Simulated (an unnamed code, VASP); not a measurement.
One calculation of GaFe3, two programs

```
CELL_PARAMETERS angstrom
3.54972 0.00000 0.00000
0.00000 3.54653 0.00000
0.00000 0.00000 3.54935
ATOMIC_POSITIONS crystal
Ga 0.00649 0.00117 0.00027
Fe 0.00649 0.50117 0.50027
Fe 0.50649 0.00117 0.50027
Fe 0.50649 0.50117 0.00027
```

Alike in both runs: functional LDA; k mesh 6 × 6 × 6; occupations fermi-dirac, width 0.05 eV; collinear spin.

The unnamed code relaxed the structure, and its values are those at the end. VASP's run is a single point on that final structure, the one shown.

|  | VASP | unnamed code |
| --- | --- | --- |
| version | VASP 6.6.1 | unnamed code |
| potentials or method | VASP PAW LDA potentials, release 64 (Ga_d, Fe), cutoff 520 eV | all-electron LAPW, scalar-relativistic |

The unnamed code gave:

```
pressure (GPa)                                                : 0.0
net moment per atom (μB)                                      : 1.62
size of the moment on the site where the two differ most (μB) : 2.17
```

**Question.** What did VASP give for the same quantities?

**Answer.** Pressure (GPa): -0.6; net moment per atom (μB): 1.57; size of the moment on the site where the two differ most (μB): 2.09.

LDA's correlation is that of Perdew and Zunger in VASP and of Perdew and Wang (1992) in the unnamed code. Site moments also hang on the region over which each program counts them. The unnamed code ran all-electron here, and VASP with PAW potentials.

Run times:

|  | unnamed code | VASP |
| --- | --- | --- |
| wall time | 32 min | not given |
| run on | 1 thread | 1 core |
| processor | Intel Xeon Platinum 8259CL (Skylake/Cascade Lake) | Intel Xeon 6975P-C (Granite Rapids) |
| launch command | `dft run input.yaml --threads 1 --pin off --max-ram 6144MiB --backend cpu --events-out ev --progress --plain --runs-dir out` | `mpirun -np 1 vasp_std > vasp.out` |

Each run was timed once on a host shared with other jobs, which can slow it. The unnamed code's time covers its whole relaxation, of 6 steps. The unnamed code was a development build. These times show the scale of the cost.
